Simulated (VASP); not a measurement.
BaCaS2, 4 atoms in the cell. It takes space group R-3m (No. 166, trigonal). Conventional cell: a = 4.275 Å, b = 4.275 Å, c = 21.125 Å, α = 90.00°, β = 90.00°, γ = 120.00°. Within 3.9 Å of Ca (site symmetry -3m) lie 6 S at 2.92 Å. Ba (site symmetry -3m) has 6 S at 3.15 Å within 4.1 Å. Within 4.0 Å of S (site symmetry 3m) lie 3 Ca at 2.92 Å and 3 Ba at 3.15 Å and 3 S at 3.99 Å. 

* Program: VASP 6.6.1
* Task: single point
* Functional: PBE
* Potentials or basis: VASP PAW PBE potentials, release 64 (Ca_sv, Ba_sv, S)
* Cutoff: 500 eV
* k mesh: 6 × 6 × 6
* Occupations: gaussian, width 0.01 eV
* Spin: no spin polarisation
* Dipole correction: no
* Further INCAR settings: ALGO = Normal; EDIFF = 1e-06; NBANDS = 24

Potentials or basis: VASP PAW PBE potentials, release 64 (Ca_sv, Ba_sv, S).

The run is started by

```console
$ cat potpaw_PBE.64/Ca_sv/POTCAR potpaw_PBE.64/Ba_sv/POTCAR potpaw_PBE.64/S/POTCAR > POTCAR
$ mpirun -np 1 vasp_std > vasp.out
```

Hardware: 1 thread of Intel Xeon 8259CL, on a shared host.

Question: How long does it take, and how much memory?

Answer: It took 4.3 min on 1 thread of Intel Xeon 8259CL, on a shared host, peak memory 0.45 GiB. Counts: scf iterations 14, k points 32.
